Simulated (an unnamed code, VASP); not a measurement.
**One calculation of Zn4SnN, two programs**

```
Zn Sn N
1.0
     2.76806   -6.19937    0.00000
     2.76806    6.19937    0.00000
     0.00000    0.00000    3.00974
Zn Sn N
4 1 1
Direct
  0.38832 0.61168 0.00000
  0.61168 0.38832 0.00000
  0.50000 0.00000 0.50000
  0.00000 0.50000 0.50000
  0.00000 0.00000 0.00000
  0.50000 0.50000 0.50000
```

Change from the starting cell: species swapped into the LaSiNi4 type (Cmmm, No. 65).

Alike in both runs: functional PBE; k mesh 8 × 8 × 12; occupations gaussian, width 0.1 eV; no spin polarisation.

The unnamed code relaxed the structure, and its values are those at the end. VASP's run is a single point on that final structure, the one shown.

```csv
,VASP,unnamed code
version,VASP 6.6.1,unnamed code
potentials or method,"VASP PAW PBE potentials, release 64 (Zn, Sn_d, N)","scalar-relativistic, plane waves, PAW"
plane-wave cutoff (eV),520,420
valence electrons in the cell,67,67
```

The unnamed code gave:

```
gap on the k mesh at the Fermi level (eV) : none
pressure (GPa)                            : 0.0
rms of the force components (eV/Å)        : 0.001
```

Which values does VASP return?

gap on the k mesh at the Fermi level (eV): none; pressure (GPa): 0.3; rms of the force components (eV/Å): 0.014.

A gap of «none» marks a metal or a gap that the smearing closes. The functional is the same, so the differences come from potentials, cutoffs and numerics.

How long it took:

- unnamed code: 201 s of wall time on 1 thread of an Intel Xeon at 2.7 GHz, started by `dft run input.yaml --threads 1 --pin off --max-ram 2560MiB --backend cpu --events-out ev --progress --plain --runs-dir out`.

Each run was timed once on a host shared with other jobs, which can slow it. The unnamed code's time covers its whole relaxation, of 5 steps. The unnamed code was a development build. These times show the scale of the cost.
